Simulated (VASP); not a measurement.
A run of VASP 6.6.1 is set up as follows.

File INCAR:

```
ALGO = Normal ; EDIFF = 1E-6
EDIFFG = -0.03 ; ENCUT = 520
GGA = PE ; IBRION = 2
ISIF = 2 ; ISMEAR = -1
LASPH = True ; LCHARG = False
LREAL = Auto ; LUSENCCL = False
LWAVE = False ; NELECT = 226.0
NELM = 100 ; NSW = 60
PREC = Accurate ; SIGMA = 0.01
```

File KPOINTS:

```
k-points
0
Gamma
  3 3 3
```

POSCAR

```
CdSi27C26
1.0
    0.0000000000      6.5370000000      6.5370000000
    6.5370000000      0.0000000000      6.5370000000
    6.5370000000      6.5370000000      0.0000000000
Si Cd C
27 1 26
Direct
    0.0000000000      0.0000000000      0.0000000000
    0.0000000000      0.0000000000      0.3333333333
    0.0000000000      0.0000000000      0.6666666667
    0.0000000000      0.3333333333      0.0000000000
    0.0000000000      0.3333333333      0.3333333333
    0.0000000000      0.3333333333      0.6666666667
    0.0000000000      0.6666666667      0.0000000000
    0.0000000000      0.6666666667      0.3333333333
    0.0000000000      0.6666666667      0.6666666667
    0.3333333333      0.0000000000      0.0000000000
    0.3333333333      0.0000000000      0.3333333333
    0.3333333333      0.0000000000      0.6666666667
    0.3333333333      0.3333333333      0.0000000000
    0.3333333333      0.3333333333      0.3333333333
    0.3333333333      0.3333333333      0.6666666667
    0.3333333333      0.6666666667      0.0000000000
    0.3333333333      0.6666666667      0.3333333333
    0.3333333333      0.6666666667      0.6666666667
    0.6666666667      0.0000000000      0.0000000000
    0.6666666667      0.0000000000      0.3333333333
    0.6666666667      0.0000000000      0.6666666667
    0.6666666667      0.3333333333      0.0000000000
    0.6666666667      0.3333333333      0.3333333333
    0.6666666667      0.3333333333      0.6666666667
    0.6666666667      0.6666666667      0.0000000000
    0.6666666667      0.6666666667      0.3333333333
    0.6666666667      0.6666666667      0.6666666667
    0.0833333333      0.0833333333      0.0833333333
    0.0833333333      0.0833333333      0.4166666667
    0.0833333333      0.0833333333      0.7500000000
    0.0833333333      0.4166666667      0.0833333333
    0.0833333333      0.4166666667      0.4166666667
    0.0833333333      0.4166666667      0.7500000000
    0.0833333333      0.7500000000      0.0833333333
    0.0833333333      0.7500000000      0.4166666667
    0.0833333333      0.7500000000      0.7500000000
    0.4166666667      0.0833333333      0.0833333333
    0.4166666667      0.0833333333      0.4166666667
    0.4166666667      0.0833333333      0.7500000000
    0.4166666667      0.4166666667      0.0833333333
    0.4166666667      0.4166666667      0.4166666667
    0.4166666667      0.4166666667      0.7500000000
    0.4166666667      0.7500000000      0.0833333333
    0.4166666667      0.7500000000      0.4166666667
    0.4166666667      0.7500000000      0.7500000000
    0.7500000000      0.0833333333      0.0833333333
    0.7500000000      0.0833333333      0.4166666667
    0.7500000000      0.0833333333      0.7500000000
    0.7500000000      0.4166666667      0.0833333333
    0.7500000000      0.4166666667      0.4166666667
    0.7500000000      0.4166666667      0.7500000000
    0.7500000000      0.7500000000      0.0833333333
    0.7500000000      0.7500000000      0.4166666667
    0.7500000000      0.7500000000      0.7500000000
```

Potentials or basis: VASP PAW PBE potentials, release 64 (Si, Cd, C).

The run is started by

```bash
$ cat potpaw_PBE.64/Si/POTCAR potpaw_PBE.64/Cd/POTCAR potpaw_PBE.64/C/POTCAR > POTCAR
$ mpirun -np 1 vasp_std > vasp.out
```

(1) Estimate the energy gained by relaxing.

Answers

(1) 160.9 meV/atom.

Caveat: the cell carries a net charge on a neutralising background, which shifts energy and pressure.

Time and hardware: the PBE relaxation behind this (54 atoms in its input) took 17 min (wall time) on one NVIDIA H100 GPU, with one MPI rank of AMD EPYC 7R13 (Zen 3). The host and GPU were shared, so the time is rough.
